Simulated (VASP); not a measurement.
# ZrSeS in VASP: further runs

Runs on ZrSeS. Level: PBE. Tasks: single point.

Everything below comes from runs of VASP 6.6.1. Logs are shortened: lines on timing, memory, paths and dates and some standing lists are left out, and cuts for length are marked.

## 1. The cell of the first run

The cell holds a slab with vacuum, 6 atoms: a = 3.750 Å, b = 3.750 Å, c = 24.232 Å, α = 90.00°, β = 90.00°, γ = 120.00°.

## 2. Single point, PBE

The input, INCAR:

```
SYSTEM = ZrSeS
ALGO = Normal
DIPOL = 0.5 0.5 0.515
EDIFF = 1E-6
ENCUT = 400
GGA = PE
GGA_COMPAT = .FALSE.
IDIPOL = 3
ISIF = 2
ISMEAR = -1
LASPH = .TRUE.
LCHARG = .FALSE.
LDIPOL = .TRUE.
LREAL = .FALSE.
LWAVE = .FALSE.
NBANDS = 33
NELM = 120
NELMDL = -8
PREC = Accurate
SIGMA = 0.05
```

The input, KPOINTS:

```
k-points
0
G
  8 8 1
  0 0 0
```

The input, POSCAR:

```
ZrSeS
1.0
    3.7500238339      0.0000000000      0.0000000000
   -1.8750119170      3.2476159049      0.0000000000
    0.0000000000      0.0000000000     24.2321087880
Se Zr S
2 2 2
Direct
    0.3333333333      0.6666666667      0.3095066990
    0.3333333333      0.6666666667      0.5920702323
    0.6666666667      0.3333333333      0.3761800593
    0.6666666667      0.3333333333      0.6595752951
    0.0000000000      0.0000000000      0.4331974566
    0.0000000000      0.0000000000      0.7167086095
```

Potentials or basis: VASP PAW PBE potentials, release 64 (Se, Zr_sv, S).

Launch:

```sh
> cat potpaw_PBE.64/Se/POTCAR potpaw_PBE.64/Zr_sv/POTCAR potpaw_PBE.64/S/POTCAR > POTCAR
> mpirun -np 1 vasp_std > vasp.out
```

OUTCAR:

```text
SYSTEM = ZrSeS
   EDIFF = 1E-6
   ENCUT = 400
   GGA = PE
   ISIF = 2
   ISMEAR = -1
   LASPH = .TRUE.
   LREAL = .FALSE.
   NELM = 120
   NELMDL = -8
   PREC = Accurate

 ion  position               nearest neighbor table
   1  0.333  0.667  0.310-   3 2.70   3 2.70   3 2.70
   2  0.333  0.667  0.592-   4 2.71   4 2.71   4 2.71
   3  0.667  0.333  0.376-   5 2.57   5 2.57   5 2.57   1 2.70   1 2.70   1 2.70
   4  0.667  0.333  0.660-   6 2.57   6 2.57   6 2.57   2 2.71   2 2.71   2 2.71
   5  0.000  0.000  0.433-   3 2.57   3 2.57   3 2.57
   6  0.000  0.000  0.717-   4 2.57   4 2.57   4 2.57

  LATTYP: Found a hexagonal cell.
 ALAT       =     3.7500238339
 C/A-ratio  =     6.4618546071

  Lattice vectors:

 A1 = (   3.7500238339,   0.0000000000,   0.0000000000)
 A2 = (  -1.8750119170,   3.2476159049,   0.0000000000)
 A3 = (   0.0000000000,   0.0000000000,  24.2321087880)

Analysis of symmetry for initial positions (statically):
=====================================================================
 Subroutine PRICEL returns:
 Original cell was already a primitive cell.

 Routine SETGRP: Setting up the symmetry group for a
 hexagonal supercell.

 Subroutine GETGRP returns: Found  6 space group operations
 (whereof  6 operations were pure point group operations)
 out of a pool of 24 trial point group operations.

The static configuration has the point symmetry C_3v.

Analysis of symmetry for dynamics (positions and initial velocities):
=====================================================================
 Subroutine PRICEL returns:
 Original cell was already a primitive cell.

 Routine SETGRP: Setting up the symmetry group for a
 hexagonal supercell.

 Subroutine GETGRP returns: Found  6 space group operations
 (whereof  6 operations were pure point group operations)
 out of a pool of 24 trial point group operations.

The dynamic configuration has the point symmetry C_3v.

 Subroutine INISYM returns: Found  6 space group operations
 (whereof  6 operations are pure point group operations),
 and found     1 'primitive' translations

----------------------------------------------------------------------------------------

                                     Primitive cell

  volume of cell :     295.1141

  direct lattice vectors                    reciprocal lattice vectors
     3.750023834  0.000000000  0.000000000     0.266664972  0.153959093  0.000000000
    -1.875011917  3.247615905  0.000000000     0.000000000  0.307918187  0.000000000
     0.000000000  0.000000000 24.232108788     0.000000000  0.000000000  0.041267560

  length of vectors
     3.750023834  3.750023834 24.232108788     0.307918187  0.307918187  0.041267560

  position of ions in fractional coordinates (direct lattice)
     0.333333333  0.666666667  0.309506699
     0.333333333  0.666666667  0.592070232
     0.666666667  0.333333333  0.376180059
     0.666666667  0.333333333  0.659575295
     0.000000000  0.000000000  0.433197457
     0.000000000  0.000000000  0.716708610

  ion indices of the primitive-cell ions
   primitive index   ion index
                 1           1
                 2           2
                 3           3
                 4           4
                 5           5
                 6           6

----------------------------------------------------------------------------------------

 KPOINTS: k-points

Automatic generation of k-mesh.
 Grid dimensions read from file:
 generate k-points for:    8    8    1

 Generating k-lattice:

  Cartesian coordinates                     Fractional coordinates (reciprocal lattice)
     0.033333121  0.019244887  0.000000000     0.125000000  0.000000000  0.000000000
     0.000000000  0.038489773  0.000000000     0.000000000  0.125000000  0.000000000
     0.000000000  0.000000000  0.041267560     0.000000000  0.000000000  1.000000000

  Length of vectors
     0.038489773  0.038489773  0.041267560

  Shift w.r.t. Gamma in fractional coordinates (k-lattice)
     0.000000000  0.000000000  0.000000000

 Subroutine IBZKPT returns following result:
 ===========================================

 Found     10 irreducible k-points:

 Following reciprocal coordinates:
            Coordinates               Weight
  0.000000  0.000000  0.000000      1.000000
  0.125000 -0.000000  0.000000      6.000000
  0.250000 -0.000000  0.000000      6.000000
  0.375000  0.000000  0.000000      6.000000
  0.500000 -0.000000  0.000000      3.000000
  0.125000  0.125000  0.000000      6.000000
  0.250000  0.125000  0.000000     12.000000
  0.375000  0.125000  0.000000     12.000000
  0.250000  0.250000  0.000000      6.000000
  0.375000  0.250000  0.000000      6.000000
   k-points           NKPTS =     10   k-points in BZ     NKDIM =     10   number of bands    NBANDS=     33
   number of dos      NEDOS =    301   number of ions     NIONS =      6
   total plane-waves  NPLWV =  92160
   dimension x,y,z NGX =    24 NGY =   24 NGZ =  160
   dimension x,y,z NGXF=    48 NGYF=   48 NGZF=  320
   ions per type =               2   2   2
   NGX,Y,Z   is equivalent  to a cutoff of  10.64, 10.64, 10.98 a.u.
   NGXF,Y,Z  is equivalent  to a cutoff of  21.28, 21.28, 21.95 a.u.
 SYSTEM =  ZrSeS
   PREC   = accura    normal or accurate (medium, high low for compatibility)
   ISTART =      0    job   : 0-new  1-cont  2-samecut
   ICHARG =      2    charge: 1-file 2-atom 10-const
   ISPIN  =      1    spin polarized calculation?
   LNONCOLLINEAR =      F non collinear calculations
   LSORBIT =      F    spin-orbit coupling
   LASPH  =      T    aspherical Exc in radial PAW
   ENCUT  =  400.0 eV  29.40 Ry    5.42 a.u.   6.12  6.12 39.52*2*pi/ulx,y,z
   NELM   =    120;   NELMIN=  2; NELMDL= -8     # of ELM steps
   EDIFF  = 0.1E-05   stopping-criterion for ELM
   LREAL  =      F    real-space projection
   EDIFFG = 0.1E-04   stopping-criterion for IOM
   NSW    =      0    number of steps for IOM
   IBRION =     -1    ionic relax: 0-MD 1-quasi-New 2-CG
   NFREE  =      0    steps in history (QN), initial steepest desc. (CG)
   ISIF   =      2    stress and relaxation
   ISYM   =      2    0-nonsym 1-usesym 2-fastsym
   POTIM  = 0.5000    time-step for ionic-motion
   TEBEG  =    0.0;   TEEND  =   0.0 temperature during run
   PSTRESS=    0.0 pullay stress
   NELECT =      48.0000    total number of electrons
   NUPDOWN=      -1.0000    fix difference up-down
   EMIN   =  10.00;   EMAX   =-10.00  energy-range for DOS
   EFERMI =   0.00;   METHOD = LEGACY
   ISMEAR =    -1;   SIGMA  =   0.05  broadening in eV -4-tet -1-fermi 0-gaus
   EFERMI_NEDOS =   21; number of points for ismear=-14 and -15
   IALGO  =     38    algorithm
   IMIX   =      4    mixing-type and parameters
     AMIX     =   0.40;   BMIX     =  1.00
     AMIX_MAG =   1.60;   BMIX_MAG =  1.00
  volume/ion in A,a.u.               =      49.19       331.92
  Fermi-wavevector in a.u.,A,eV,Ry     =   0.893632  1.688719 10.865310  0.798578
  Thomas-Fermi vector in A             =   2.015734
   LORBIT       =      0    0 simple, 1 ext, 2 COOP (PROOUT), +10 PAW based schemes
   GGA     = PE    functional components
   LHFCALC =     F    Hartree Fock is set to
   AEXX    =    0.0000 exact exchange contribution
   IVDW    =     0    specifies the selected vdW correction
   LEPSILON=     F    determine dielectric tensor
   LRPA    =     F    only Hartree local field effects (RPA)
 non-spin polarized calculation
  energy-cutoff  :      400.00
  volume of cell :      295.11
 maximum number of plane-waves:      5396
   NGX = 13   NGY = 13   NGZ = 79

 number of electron      47.9999995 magnetization

 dipolmoment           0.000000      0.000000     -0.006098 electrons x Angstroem

 Free energy of the ion-electron system (eV)
  ---------------------------------------------------
  ext. energy  EPLUGINS =         0.00000000
  ---------------------------------------------------
  free energy    TOTEN  =       -41.03866773 eV

  energy without entropy =      -41.03859433  energy(sigma->0) =      -41.03863103

 E-fermi :  -0.4325     XC(G=0):  -5.2070

 val. band max:       -0.7874467513   @ k =   0.0000   0.0000   0.0000
 cond. band min:      -0.0586673370   @ k =   0.5000  -0.0000   0.0000
 fundamental gap:      0.7287794143
 Fermi energy:        -0.4324960369

 k-point     1 :       0.0000    0.0000    0.0000
  band No.  band energies     occupation
      1     -50.1236      2.00000
      2     -50.0630      2.00000
      3     -28.1651      2.00000
      4     -28.1103      2.00000
      5     -28.0440      2.00000
      6     -28.0440      2.00000
[... 25 lines left out ...]
     32       3.9313      0.00000
     33       4.0380      0.00000

 k-point     2 :       0.1250   -0.0000    0.0000
  band No.  band energies     occupation
      1     -50.1216      2.00000
      2     -50.0609      2.00000
      3     -28.1585      2.00000
      4     -28.1035      2.00000
      5     -28.0747      2.00000
      6     -28.0507      2.00000
[... 25 lines left out ...]
     32       3.3685      0.00000
     33       3.8252      0.00000
[... 250 lines left out ...]
     32       3.4712      0.00000
     33       4.4334      0.00000

 k-point    10 :       0.3750    0.2500    0.0000
  band No.  band energies     occupation
      1     -50.1083      2.00000
      2     -50.0475      2.00000
      3     -28.2110      2.00000
      4     -28.1549      2.00000
      5     -28.1539      2.00000
      6     -28.1141      2.00000
[... 25 lines left out ...]
     32       3.6964      0.00000
     33       4.2138      0.00000

------------------------ aborting loop because EDIFF is reached ----------------------------------------

 vacuum level on the upper side and lower side of the slab       (xc-potential included)        -0.171        -0.077

  FORCE on cell =-STRESS in cart. coord.  units (eV):
  Direction    XX          YY          ZZ          XY          YZ          ZX
  --------------------------------------------------------------------------------------
  -------------------------------------------------------------------------------------
  Total       -0.1011963     -0.1011963      0.3245852      0.0000000      0.0000000      0.0000000
  in kB       -0.5493956     -0.5493956      1.7621764      0.0000000      0.0000000      0.0000000
  external PRESSURE =       0.2211284 kB  Pullay stress =       0.0000000 kB

 VOLUME and BASIS-vectors are now :
 -----------------------------------------------------------------------------
  energy-cutoff  :      400.00
  volume of cell :      295.11
      direct lattice vectors                 reciprocal lattice vectors
     3.750023834  0.000000000  0.000000000     0.266664972  0.153959093  0.000000000
    -1.875011917  3.247615905  0.000000000     0.000000000  0.307918187  0.000000000
     0.000000000  0.000000000 24.232108788     0.000000000  0.000000000  0.041267560

 POSITION                                       TOTAL-FORCE (eV/Angst)
 -----------------------------------------------------------------------------------
     -0.00000      2.16508      7.50000        -0.000000      0.000000     -0.189833
     -0.00000      2.16508     14.34711         0.000000     -0.000000     -0.004726
      1.87501      1.08254      9.11564         0.000000     -0.000000      0.127412
      1.87501      1.08254     15.98290        -0.000000      0.000000      0.001600
      0.00000      0.00000     10.49729        -0.000000     -0.000000      0.061800
      0.00000      0.00000     17.36736         0.000000      0.000000      0.003747
 -----------------------------------------------------------------------------------
    total drift:                               -0.000001      0.000000      0.000128

  FREE ENERGIE OF THE ION-ELECTRON SYSTEM (eV)
  ---------------------------------------------------
  free  energy   TOTEN  =       -41.0386677348 eV

  energy  without entropy=      -41.0385943314  energy(sigma->0) =      -41.03863103

 vacuum level on the upper side and lower side of the slab         4.932         5.027
```

It took 2.2 min on 1 thread of Intel Xeon 8481C, shared host; peak memory 0.32 GiB.

What came out:

| Quantity | Value |
| --- | --- |
| Free energy | -41.0387 eV |
| Largest force | 0.190 eV/Å |
| Band gap on the k mesh | 0.73 eV (least direct gap 1.25 eV) |

Forces on the atoms (eV/Å):
```
Se   0.000  0.000 -0.190
Se   0.000  0.000 -0.005
Zr   0.000  0.000  0.127
Zr   0.000  0.000  0.002
S    0.000  0.000  0.062
S    0.000  0.000  0.004
```

Caveat: semilocal functionals underestimate gaps, and a narrow one can read as zero.

## 3. Single point, PBE

The input, INCAR:

```
PREC     = Accurate       # precision mode
ENCUT    = 400            # plane-wave cutoff, eV
EDIFF    = 1E-6           # SCF threshold, eV
ISMEAR   = -1             # smearing method
SIGMA    = 0.05           # smearing width, eV
LREAL    = False          # projectors in reciprocal space
LASPH    = True           # aspherical terms in the spheres
NELM     = 120            # most SCF steps
ALGO     = Normal         # electronic algorithm
ISIF     = 2              # what is computed and relaxed
LWAVE    = False          # write WAVECAR
LCHARG   = False          # write CHGCAR
LDIPOL   = True         
IDIPOL   = 3            
DIPOL    = 0.5 0.5 0.515
GGA      = PE             # functional
NBANDS   = 33             # bands
GGA_COMPAT= False        
NELMDL   = -8
```

The input, KPOINTS:

```
regular mesh
0
Gamma
  8 8 1
```

The input, POSCAR:

```
ZrSeS
1.0
    3.7500238339      0.0000000000      0.0000000000
   -1.8750119170      3.2476159049      0.0000000000
    0.0000000000      0.0000000000     24.2321087880
Se Zr S
2 2 2
Direct
    0.3333333333      0.6666666667      0.3095066990
    0.3333333333      0.6666666667      0.5922041921
    0.6666666667      0.3333333333      0.3761800593
    0.6666666667      0.3333333333      0.6596735962
    0.0000000000      0.0000000000      0.4331974566
    0.0000000000      0.0000000000      0.7167901785
```

Potentials or basis: VASP PAW PBE potentials, release 64 (Se, Zr_sv, S).

Launch:

```sh
> cat potpaw_PBE.64/Se/POTCAR potpaw_PBE.64/Zr_sv/POTCAR potpaw_PBE.64/S/POTCAR > POTCAR
> mpirun -np 1 vasp_std > vasp.out
```

Run time: 2.6 min. Hardware: 1 thread of Intel Xeon (Emerald Rapids), shared host; peak memory 0.32 GiB.

Results (log left out):

```
Free energy            : -41.0387 eV
Largest force          : 0.190 eV/Å
Band gap on the k mesh : 0.73 eV (least direct gap 1.25 eV)
```

Forces in eV/Å, atoms in the order of the input:
```
Se   0.000  0.000 -0.190
Se   0.000  0.000 -0.013
Zr   0.000  0.000  0.127
Zr   0.000  0.000  0.005
S    0.000  0.000  0.062
S    0.000  0.000  0.009
```

Levels at points of the mesh, in eV from the valence-band top:
```csv
k point,band 20,band 21,band 22,band 23,band 24,band 25,band 26,band 27,band 28,band 29
"(0.00, 0.00, 0.00)",-0.85,-0.02,-0.02,0.00,0.00,1.25,1.25,1.29,1.29,2.03
"(0.50, 0.00, 0.00)",-2.46,-1.50,-1.31,-1.04,-1.01,0.73,0.81,2.79,2.84,3.07
```

Caveat: semilocal functionals underestimate gaps, and a narrow one can read as zero.
